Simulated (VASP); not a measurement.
# ScAlN2 (C2/m) in VASP: single point with PBEsol

Aim: the single point of ScAlN2 with PBEsol.

Program: VASP 6.6.1. These are calculated values, not measurements. Logs are shortened: lines on timing, memory, paths and dates and some standing lists are left out, and cuts for length are marked.

**1. The cell of the first run**

It takes space group C2/m (No. 12, monoclinic). Conventional cell: a = 10.491 Å, b = 3.467 Å, c = 6.167 Å, α = 90.00°, β = 125.27°, γ = 90.00°. Sc (site symmetry m) has 5 N at 2.06 to 2.21 Å within 2.7 Å. Within 2.5 Å of Al (site symmetry m) lie 5 N at 1.92 to 2.16 Å. N (site symmetry m) has 3 Al at 1.99 to 2.05 Å and 2 Sc at 2.16 Å within 2.6 Å. Within 2.5 Å of N (site symmetry m) lie 2 Al at 1.92 to 2.16 Å and 3 Sc at 2.06 to 2.21 Å.

**2. Single point, PBEsol**

File INCAR:

```
PREC     = Accurate       # precision mode
ENCUT    = 600            # plane-wave cutoff, eV
EDIFF    = 1E-6           # SCF threshold, eV
ISMEAR   = 0              # smearing method
SIGMA    = 0.02           # smearing width, eV
LREAL    = F              # projectors in reciprocal space
LASPH    = T              # aspherical terms in the spheres
NELM     = 120            # most SCF steps
ALGO     = Normal         # electronic algorithm
ISIF     = 2              # what is computed and relaxed
LWAVE    = F              # write WAVECAR
LCHARG   = T              # write CHGCAR
GGA      = PS             # functional
LELF     = T              # ELF
LVHAR    = T            
NBANDS   = 34             # bands
GGA_COMPAT= F
```

File KPOINTS:

```
Automatic mesh
0
Gamma
  12 8 12
```

File POSCAR:

```
ScAlN2
1.0
   -3.4666540472      0.0000000000      0.0000000000
    0.0000000000      6.1671700629      0.0343108004
    1.7333270236     -3.1143165344     -4.3001184262
Sc Al N
2 2 4
Direct
   -0.0043030740      0.3261418486     -0.0086061479
    0.7543030740      0.4238581514      0.5086061479
    0.5048345139      0.8423884697      0.0096690278
    0.2451654861      0.9076115303      0.4903309722
    0.7434040077      0.0627643481      0.4868080154
    0.2533757968      0.6048289062      0.5067515935
    0.4966242032      0.1451710938     -0.0067515935
    0.0065959923      0.6872356519      0.0131919846
```

Potentials or basis: VASP PAW PBE potentials, release 64 (Sc_sv, Al, N).

On the command line:

```sh
> cat potpaw_PBE.64/Sc_sv/POTCAR potpaw_PBE.64/Al/POTCAR potpaw_PBE.64/N/POTCAR > POTCAR
> mpirun -np 1 vasp_std > vasp.out
```

OUTCAR:

```text
PREC = Accurate
   ENCUT = 600
   EDIFF = 1E-6
   ISMEAR = 0
   LREAL = F
   LASPH = T
   NELM = 120
   ISIF = 2
   GGA = PS

 ion  position               nearest neighbor table
   1  0.996  0.326  0.991-   7 2.06   7 2.06   8 2.16   5 2.16   6 2.21   4 2.94   4 2.94   4 2.94
                             2 2.96   2 2.99   2 2.99
   2  0.754  0.424  0.509-   6 2.06   6 2.06   5 2.16   8 2.16   7 2.21   3 2.94   3 2.94   3 2.94
                             1 2.96   1 2.99   1 2.99
   3  0.505  0.842  0.010-   7 1.92   8 1.99   8 1.99   5 2.05   6 2.16   4 2.91   4 2.91   2 2.94
                             2 2.94   2 2.94   4 3.01
   4  0.245  0.908  0.490-   6 1.92   5 1.99   5 1.99   8 2.05   7 2.16   3 2.91   3 2.91   1 2.94
                             1 2.94   1 2.94   3 3.01
   5  0.743  0.063  0.487-   4 1.99   4 1.99   3 2.05   2 2.16   1 2.16
   6  0.253  0.605  0.507-   4 1.92   2 2.06   2 2.06   3 2.16   1 2.21
   7  0.497  0.145  0.993-   3 1.92   1 2.06   1 2.06   4 2.16   2 2.21
   8  0.007  0.687  0.013-   3 1.99   3 1.99   4 2.05   1 2.16   2 2.16

  LATTYP: Found a base centered monoclinic cell.
 ALAT       =    10.4913353520
 B/A-ratio  =     0.3304302008
 C/A-ratio  =     0.5878437109
 COS(beta)  =    -0.5774429854

  Lattice vectors:

 A1 = (  -1.7333270236,   3.0528535285,  -4.2658076258)
 A2 = (   1.7333270236,   3.0528535285,  -4.2658076258)
 A3 = (   0.0000000000,  -6.1671700629,  -0.0343108004)

Analysis of symmetry for initial positions (statically):
=====================================================================
 Subroutine PRICEL returns:
 Original cell was already a primitive cell.

 Routine SETGRP: Setting up the symmetry group for a
 base centered monoclinic supercell.

 Subroutine GETGRP returns: Found  4 space group operations
 (whereof  2 operations were pure point group operations)
 out of a pool of  4 trial point group operations.

The static configuration has the point symmetry C_1h.
 The point group associated with its full space group is C_2h.

Analysis of symmetry for dynamics (positions and initial velocities):
=====================================================================
 Subroutine PRICEL returns:
 Original cell was already a primitive cell.

 Routine SETGRP: Setting up the symmetry group for a
 base centered monoclinic supercell.

 Subroutine GETGRP returns: Found  4 space group operations
 (whereof  2 operations were pure point group operations)
 out of a pool of  4 trial point group operations.

The dynamic configuration has the point symmetry C_1h.
 The point group associated with its full space group is C_2h.

 Subroutine INISYM returns: Found  4 space group operations
 (whereof  2 operations are pure point group operations),
 and found     1 'primitive' translations

----------------------------------------------------------------------------------------

                                     Primitive cell

  volume of cell :      91.5637

  direct lattice vectors                    reciprocal lattice vectors
    -3.466654047  0.000000000  0.000000000    -0.288462589  0.000649513 -0.116746271
     0.000000000  6.167170063  0.034310800     0.000000000  0.162804912 -0.117909783
     1.733327024 -3.114316534 -4.300118426     0.000000000  0.001299026 -0.233492541

  length of vectors
     3.466654047  6.167265506  5.585195478     0.311192510  0.201017801  0.233496155

  position of ions in fractional coordinates (direct lattice)
     0.995696926  0.326141849  0.991393852
     0.754303074  0.423858151  0.508606148
     0.504834514  0.842388470  0.009669028
     0.245165486  0.907611530  0.490330972
     0.743404008  0.062764348  0.486808015
     0.253375797  0.604828906  0.506751593
     0.496624203  0.145171094  0.993248407
     0.006595992  0.687235652  0.013191985

  ion indices of the primitive-cell ions
   primitive index   ion index
                 1           1
                 2           2
                 3           3
                 4           4
                 5           5
                 6           6
                 7           7
                 8           8

----------------------------------------------------------------------------------------

 KPOINTS: Automatic mesh

Automatic generation of k-mesh.
 Grid dimensions read from file:
 generate k-points for:   12    8   12

 Generating k-lattice:

  Cartesian coordinates                     Fractional coordinates (reciprocal lattice)
    -0.024038549  0.000054126 -0.009728856     0.083333333  0.000000000  0.000000000
     0.000000000  0.020350614 -0.014738723     0.000000000  0.125000000  0.000000000
     0.000000000  0.000108252 -0.019457712     0.000000000  0.000000000  0.083333333

  Length of vectors
     0.025932709  0.025127225  0.019458013

  Shift w.r.t. Gamma in fractional coordinates (k-lattice)
     0.000000000  0.000000000  0.000000000

 Subroutine IBZKPT returns following result:
 ===========================================

 Found    320 irreducible k-points:

 Following reciprocal coordinates:
            Coordinates               Weight
  0.000000  0.000000  0.000000      1.000000
  0.083333  0.000000 -0.000000      4.000000
  0.166667  0.000000 -0.000000      4.000000
  0.250000  0.000000 -0.000000      4.000000
  0.333333  0.000000 -0.000000      4.000000
  0.416667  0.000000 -0.000000      4.000000
[... 16 lines left out ...]
  0.250000  0.250000  0.000000      4.000000
  0.333333  0.250000 -0.000000      4.000000
 [... further k-points ...]
   k-points           NKPTS =    320   k-points in BZ     NKDIM =    320   number of bands    NBANDS=     34
   number of dos      NEDOS =    301   number of ions     NIONS =      8
   total plane-waves  NPLWV =  67200
   dimension x,y,z NGX =    28 NGY =   50 NGZ =   48
   dimension x,y,z NGXF=    56 NGYF=  100 NGZF=   96
   ions per type =               2   2   4
   NGX,Y,Z   is equivalent  to a cutoff of  13.43, 13.48, 14.29 a.u.
   NGXF,Y,Z  is equivalent  to a cutoff of  26.86, 26.96, 28.57 a.u.
 SYSTEM =  unknown system
   PREC   = accura    normal or accurate (medium, high low for compatibility)
   ISTART =      0    job   : 0-new  1-cont  2-samecut
   ICHARG =      2    charge: 1-file 2-atom 10-const
   ISPIN  =      1    spin polarized calculation?
   LNONCOLLINEAR =      F non collinear calculations
   LSORBIT =      F    spin-orbit coupling
   LASPH  =      T    aspherical Exc in radial PAW
   ENCUT  =  600.0 eV  44.10 Ry    6.64 a.u.   6.92 12.32 11.16*2*pi/ulx,y,z
   NELM   =    120;   NELMIN=  2; NELMDL= -5     # of ELM steps
   EDIFF  = 0.1E-05   stopping-criterion for ELM
   LREAL  =      F    real-space projection
   EDIFFG = 0.1E-04   stopping-criterion for IOM
   NSW    =      0    number of steps for IOM
   IBRION =     -1    ionic relax: 0-MD 1-quasi-New 2-CG
   NFREE  =      0    steps in history (QN), initial steepest desc. (CG)
   ISIF   =      2    stress and relaxation
   ISYM   =      2    0-nonsym 1-usesym 2-fastsym
   POTIM  = 0.5000    time-step for ionic-motion
   TEBEG  =    0.0;   TEEND  =   0.0 temperature during run
   PSTRESS=    0.0 pullay stress
   NELECT =      48.0000    total number of electrons
   NUPDOWN=      -1.0000    fix difference up-down
   EMIN   =  10.00;   EMAX   =-10.00  energy-range for DOS
   EFERMI =   0.00;   METHOD = LEGACY
   ISMEAR =     0;   SIGMA  =   0.02  broadening in eV -4-tet -1-fermi 0-gaus
   EFERMI_NEDOS =   21; number of points for ismear=-14 and -15
   IALGO  =     38    algorithm
   IMIX   =      4    mixing-type and parameters
     AMIX     =   0.40;   BMIX     =  1.00
     AMIX_MAG =   1.60;   BMIX_MAG =  1.00
  volume/ion in A,a.u.               =      11.45        77.24
  Fermi-wavevector in a.u.,A,eV,Ry     =   1.320021  2.494478 23.707538  1.742455
  Thomas-Fermi vector in A             =   2.449877
   LORBIT       =      0    0 simple, 1 ext, 2 COOP (PROOUT), +10 PAW based schemes
   GGA     = PS    functional components
   LHFCALC =     F    Hartree Fock is set to
   AEXX    =    0.0000 exact exchange contribution
   IVDW    =     0    specifies the selected vdW correction
   LEPSILON=     F    determine dielectric tensor
   LRPA    =     F    only Hartree local field effects (RPA)
 non-spin polarized calculation
 Gauss-broadening in eV      SIGMA  =   0.02
  energy-cutoff  :      600.00
  volume of cell :       91.56
 maximum number of plane-waves:      3079
   NGX = 13   NGY = 25   NGZ = 23

 number of electron      48.0000002 magnetization

 Free energy of the ion-electron system (eV)
  ---------------------------------------------------
  ext. energy  EPLUGINS =         0.00000000
  ---------------------------------------------------
  free energy    TOTEN  =       -68.43204973 eV

  energy without entropy =      -68.43204973  energy(sigma->0) =      -68.43204973

 E-fermi :   6.0187     XC(G=0): -11.2849

 val. band max:        5.8941794265   @ k =   0.0000   0.0000   0.0000
 cond. band min:       7.3087423723   @ k =   0.3333   0.0000   0.3333
 fundamental gap:      1.4145629458
 Fermi energy:         6.0187217538

 k-point     1 :       0.0000    0.0000    0.0000
  band No.  band energies     occupation
      1     -41.8924      2.00000
      2     -41.7875      2.00000
      3     -21.0615      2.00000
      4     -20.7966      2.00000
      5     -20.7090      2.00000
      6     -20.6370      2.00000
[... 26 lines left out ...]
     33      12.1133      0.00000
     34      12.3131      0.00000

 k-point     2 :       0.0833    0.0000   -0.0000
  band No.  band energies     occupation
      1     -41.8899      2.00000
      2     -41.7881      2.00000
      3     -21.0566      2.00000
      4     -20.7997      2.00000
      5     -20.7190      2.00000
      6     -20.6380      2.00000
[... 26 lines left out ...]
     33      11.9795      0.00000
     34      12.3159      0.00000
[... 775 lines left out ...]
     33      11.7020      0.00000
     34      12.5598      0.00000

 k-point    24 :       0.3333    0.2500   -0.0000
  band No.  band energies     occupation
      1     -41.8601      2.00000
      2     -41.7988      2.00000
      3     -21.0250      2.00000
      4     -20.9267      2.00000
      5     -20.7387      2.00000
      6     -20.6993      2.00000
[... 26 lines left out ...]
     33      11.9191      0.00000
     34      12.3775      0.00000

 [... further k-points ...]
[... 5 lines left out ...]
  --------------------------------------------------------------------------------------
  -------------------------------------------------------------------------------------
  Total        0.2165366      0.2338513      0.3062779      0.0000000     -0.0256923      0.0000000
  in kB        3.7889461      4.0919181      5.3592361      0.0000000     -0.4495624      0.0000000
  external PRESSURE =       4.4133668 kB  Pullay stress =       0.0000000 kB

 VOLUME and BASIS-vectors are now :
 -----------------------------------------------------------------------------
  energy-cutoff  :      600.00
  volume of cell :       91.56
      direct lattice vectors                 reciprocal lattice vectors
    -3.466654047  0.000000000  0.000000000    -0.288462589  0.000649513 -0.116746271
     0.000000000  6.167170063  0.034310800     0.000000000  0.162804912 -0.117909783
     1.733327024 -3.114316534 -4.300118426     0.000000000  0.001299026 -0.233492541

 POSITION                                       TOTAL-FORCE (eV/Angst)
 -----------------------------------------------------------------------------------
     -1.73333     -1.07614     -4.25192         0.000000      0.016669     -0.001353
     -1.73333      1.03004     -2.17252        -0.000000     -0.016669      0.001353
     -1.73333      5.16504     -0.01267        -0.000000     -0.005701     -0.001637
      0.00000      4.07035     -2.07734         0.000000      0.005701      0.001637
     -1.73333     -1.12900     -2.09118        -0.000000     -0.039953      0.038458
     -0.00000      2.15190     -2.15834         0.000000      0.051324     -0.036709
      0.00000     -2.19800     -4.26610         0.000000     -0.051324      0.036709
      0.00000      4.19722     -0.03315         0.000000      0.039953     -0.038458
 -----------------------------------------------------------------------------------
    total drift:                                0.000000     -0.000000     -0.000000

  FREE ENERGIE OF THE ION-ELECTRON SYSTEM (eV)
  ---------------------------------------------------
  free  energy   TOTEN  =       -68.4320497256 eV

  energy  without entropy=      -68.4320497256  energy(sigma->0) =      -68.43204973
```

Wall time 15 min (1 thread of Intel Xeon 6975P-C (Granite Rapids), shared host); peak memory 1 GiB.

Results:

| Quantity | Value |
| --- | --- |
| Free energy | -68.4320 eV |
| Pressure | 0.4 GPa |
| Largest force | 0.063 eV/Å |
| Band gap on the k mesh | 1.41 eV (least direct gap 2.46 eV) |

Forces on the atoms (eV/Å):
```
Sc   0.000  0.017 -0.001
Sc   0.000 -0.017  0.001
Al   0.000 -0.006 -0.002
Al   0.000  0.006  0.002
N    0.000 -0.040  0.038
N    0.000  0.051 -0.037
N    0.000 -0.051  0.037
N    0.000  0.040 -0.038
```

Stress tensor (GPa, compression positive):
```
 0.38  0.00  0.00
 0.00  0.41 -0.04
 0.00 -0.04  0.54
```

Caveat: the PAW data sets were made with another functional, which shifts forces and pressure a little.
